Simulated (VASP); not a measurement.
Set up this calculation in VASP 6.6.1, as the native input.

- Task: single point
- Functional: PBE
- Potentials or basis: VASP PAW PBE potentials, release 64 (Lu)
- Cutoff: 520 eV
- k mesh: 15 × 15 × 15
- Occupations: fermi-dirac, width 0.08 eV
- Spin: no spin polarisation
- Dipole correction: no
- Further INCAR settings: ALGO = Normal; EDIFF = 1e-07; NBANDS = 18

The structure of Lu lies in POSCAR:

```
Lu
1.0
   -1.9628797460      1.9628797460      1.9628797460
    1.9628797460     -1.9628797460      1.9628797460
    1.9628797460      1.9628797460     -1.9628797460
Lu
1
Direct
    0.0000000000      0.0000000000      0.0000000000
```

This cell differs from its parent crystal: volume scaled by 1.02.

One way to write it, as run:

INCAR

```
PREC = Accurate
ENCUT = 520
EDIFF = 1E-7
ISMEAR = -1
SIGMA = 0.08
LREAL = False
LASPH = True
NELM = 80
ALGO = Normal
ISIF = 2
LWAVE = False
LCHARG = False
GGA = PE
NBANDS = 18
```

KPOINTS

```
Automatic mesh
0
Gamma
  15 15 15
```

Potentials or basis: VASP PAW PBE potentials, release 64 (Lu).

The run is started by

```bash
$ cat potpaw_PBE.64/Lu/POTCAR > POTCAR
$ mpirun -np 1 vasp_std > vasp.out
```

It gave:

```
Pressure : -0.7 GPa
```

Run time: 110 s on 1 thread of AMD EPYC 7R13, with other jobs on the host, peak memory 0.19 GiB.
